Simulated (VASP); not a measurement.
**GaSe2: single point with PBE**

The system is GaSe2.

```
CELL_PARAMETERS angstrom
0.00000 3.55922 3.55922
3.55922 0.00000 3.55922
3.55922 3.55922 0.00000
ATOMIC_POSITIONS crystal
Ga 0.50000 0.50000 0.50000
Se 0.00000 0.00000 0.00000
Se 0.75000 0.75000 0.75000
```

The cell was generated, and may not be a known phase.

```json
{
  "Program": "VASP 6.6.1",
  "Task": "single point",
  "Functional": "PBE",
  "Potentials or basis": "VASP PAW PBE potentials, release 64 (Ga_d, Se)",
  "Cutoff": "500 eV",
  "k mesh": "4 × 4 × 4",
  "Occupations": "gaussian, width 0.1 eV",
  "Spin": "no spin polarisation",
  "Dipole correction": "no",
  "Further INCAR settings": "ALGO = Normal; EDIFF = 1e-06; NBANDS = 20"
}
```

* Pressure: -4.8 GPa
* Band gap on the k mesh: zero (an odd number of electrons rules out a gap without spin polarisation)

Levels at points of the mesh, in eV from the Fermi level:
```csv
k point,band 9,band 10,band 11,band 12,band 13,band 14,band 15,band 16,band 17,band 18
"(0.00, 0.00, 0.00)",-2.66,-2.66,-2.66,-1.27,-1.27,-1.27,3.76,3.76,3.76,6.38
"(0.50, 0.00, 0.00)",-3.25,-3.25,-1.17,-0.56,-0.56,0.17,3.43,3.54,3.54,7.79
"(0.50, 0.50, 0.00)",-4.00,-4.00,-1.98,0.02,0.81,0.81,3.61,4.46,4.46,6.59
```

Run time: 31 s on 1 thread of Intel Xeon 8481C (shared host), peak memory 0.23 GiB.

Caveat: the k points lie up to 0.38 Å⁻¹ apart, too coarse for converged energies and pressures of a metal; an odd number of electrons without spin polarisation forces a metal; a magnetic or distorted state may lie lower.
